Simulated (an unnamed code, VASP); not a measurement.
NbC in VASP and in the unnamed code

```
Nb C
1.0
     0.00000    2.23455    2.23455
     2.23455    0.00000    2.23455
     2.23455    2.23455    0.00000
Nb C
1 1
Direct
  0.00000 0.00000 0.00000
  0.50000 0.50000 0.50000
```

Alike in both runs: task relaxation of cell and atoms; functional revPBE; dispersion D3(BJ); k mesh 11 × 11 × 11; no spin polarisation.

|  | VASP | unnamed code |
| --- | --- | --- |
| version | VASP 6.6.1 | unnamed code |
| potentials or method | VASP PAW PBE potentials, release 64 (Nb_sv, C), cutoff 600 eV | plane waves, PAW |
| occupations | methfessel-paxton of order 1, width 0.1 eV | cold |
| valence electrons in the cell | 17 | 17 |

```tsv
	VASP	unnamed code	unnamed code less VASP
relaxed volume (Å³/atom)	10.84	10.87	+0.024
relaxed length of the cell vector where the two differ most in proportion (Å)	3.130	3.133	+0.0023
```

VASP's potentials were made for PBE, not for revPBE.

Run times:

|  | VASP | unnamed code |
| --- | --- | --- |
| wall time | not given | 4.9 s |
| run on | 1 core | 1 thread |
| processor | Intel Xeon 8259CL | Arm Neoverse V1 |
| launch command | `mpirun -np 1 vasp_std > vasp.out` | not recorded |

Each run was timed once on a shared host, so it is rough. The unnamed code's time covers its whole relaxation, of 5 steps. The unnamed code was a development build.
